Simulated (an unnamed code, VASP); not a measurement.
## BP: VASP beside the unnamed code

```
CELL_PARAMETERS angstrom
0.00000 2.26832 2.20027
2.26832 0.00000 2.20027
2.26832 2.26832 0.00000
ATOMIC_POSITIONS crystal
B 0.00000 0.00000 0.00000
P 0.25000 0.25000 0.25000
```

Change from the starting cell: uniaxial_z strain -3.0%.

Alike in both runs: task single point; functional HSE06; k mesh 6 × 6 × 6; no spin polarisation.

```csv
,VASP,unnamed code
version,VASP 6.6.1,unnamed code
potentials or method,"VASP PAW PBE potentials, release 64 (B, P)","plane waves, PAW"
plane-wave cutoff (eV),520,420
occupations,"gaussian, width 0.01 eV",fixed
valence electrons in the cell,8,8
```

The unnamed code gave:

- gap on the k mesh at the Fermi level (eV): 1.56
- pressure (GPa): 4.1
- traceless stress, the component that is largest in VASP (GPa): 5.66

Task: Which values does VASP return?

Result: gap on the k mesh at the Fermi level (eV): 1.56; pressure (GPa): 3.5; traceless stress, the component that is largest in VASP (GPa): 5.68.

The unnamed code's warnings: stress exchange threshold loose, stress scf threshold loose.

Cost of the runs:

- unnamed code: 41 s of wall time on 1 NVIDIA H100 GPU, with 2 threads of an AMD EPYC 7R13 (Zen 3).

Each run was timed once on a host shared with other jobs, which can slow it. A run may also have computed things that aren't shown. The unnamed code was a development build.
